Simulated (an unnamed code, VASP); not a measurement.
**B: VASP beside the unnamed code**

```
B
1.0
     2.29112    0.00000    0.00000
     0.00000    2.29112    0.00000
     0.00000    0.00000    2.81896
B
3
Direct
  0.00000 0.50000 0.50000
  0.50000 0.00000 0.50000
  0.50000 0.50000 0.00000
```

Alike in both runs: task relaxation of cell and atoms; functional PBE; k mesh 8 × 8 × 6; occupations gaussian, width 0.1 eV; no spin polarisation.

|  | VASP | unnamed code |
| --- | --- | --- |
| version | VASP 6.6.1 | unnamed code |
| potentials or method | VASP PAW PBE potentials, release 64 (B) | scalar-relativistic, plane waves, PAW |
| plane-wave cutoff (eV) | 600 | 420 |
| valence electrons in the cell | 9 | 9 |

The unnamed code gave:

```
gap on the k mesh at the Fermi level, each at its own relaxed structure (eV)  : none
relaxed volume (Å³/atom)                                                      : 6.53
relaxed length of the cell vector where the two differ most in proportion (Å) : 2.702
```

**Question.** Which values does VASP return?

**Answer.** gap on the k mesh at the Fermi level, each at its own relaxed structure (eV): none; relaxed volume (Å³/atom): 6.53; relaxed length of the cell vector where the two differ most in proportion (Å): 2.701.

A gap of «none» marks a metal or a gap that the smearing closes.

The k mesh is coarse, so the values compare programs but aren't converged. Noted on VASP's run: the volume moved by over 15 %.

How long it took:

|  | VASP | unnamed code |
| --- | --- | --- |
| wall time | not given | 14 s |
| run on | 1 core | 1 thread |
| processor | Intel Xeon 8259CL | Arm Neoverse N1 |
| launch command | `mpirun -np 1 vasp_std > vasp.out` | `dft run input.yaml --threads 1 --pin off --max-ram 2560MiB --backend cpu --events-out ev --progress --plain --runs-dir out` |

Each time is that of a single run on a host shared with other jobs, which can slow it. The unnamed code's time covers its whole relaxation, of 11 steps. The unnamed code was a development build. These times show the scale of the cost.
